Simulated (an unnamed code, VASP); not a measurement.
AlNi2: VASP beside the unnamed code

```
Al Ni
1.0
     3.97400    0.00000    0.00000
    -1.98700    3.44159    0.00000
     0.00000    0.00000    4.90426
Al Ni
2 4
Direct
  0.33333 0.66667 0.18987
  0.66667 0.33333 0.81013
  0.33333 0.66667 0.68511
  0.66667 0.33333 0.31489
  0.00000 0.00000 0.50000
  0.00000 0.00000 0.00000
```

Alike in both runs: task single point; functional r2SCAN; k mesh 12 × 12 × 8; occupations methfessel-paxton of order 1, width 0.05 eV; no spin polarisation.

|  | VASP | unnamed code |
| --- | --- | --- |
| version | VASP 6.6.1 | unnamed code |
| potentials or method | VASP PAW PBE potentials, release 64 (Al, Ni) | scalar-relativistic, plane waves, PAW |
| plane-wave cutoff (eV) | 520 | 500 |
| valence electrons in the cell | 46 | 78 |

The unnamed code gave:

```
gap on the k mesh at the Fermi level (eV) : none
pressure (GPa)                            : 0.6
rms of the force components (eV/Å)        : 0.005
```

Which values does VASP return?

gap on the k mesh at the Fermi level (eV): none; pressure (GPa): 0.7; rms of the force components (eV/Å): 0.002.

VASP's potentials were made for PBE, not for r2SCAN. Atom by atom the forces differ by 0.003 eV/Å (rms over components). A gap of «none» marks a metal or a gap that the smearing closes. VASP's potentials hold 46 valence electrons a cell and the unnamed code's 78, so a difference there can come from the potentials and not from the codes.

Cost of the runs:

- unnamed code: 48 s of wall time on 1 thread of an Intel Xeon Platinum 8488C (Sapphire Rapids), started by `dft run input.yaml --threads 1 --pin off --max-ram 2560MiB --backend cpu --events-out ev --progress --plain --runs-dir out`.

Each run was timed once on a host shared with other jobs, which can slow it. A run may also have computed things that aren't shown. The unnamed code was a development build. These times show the scale of the cost.
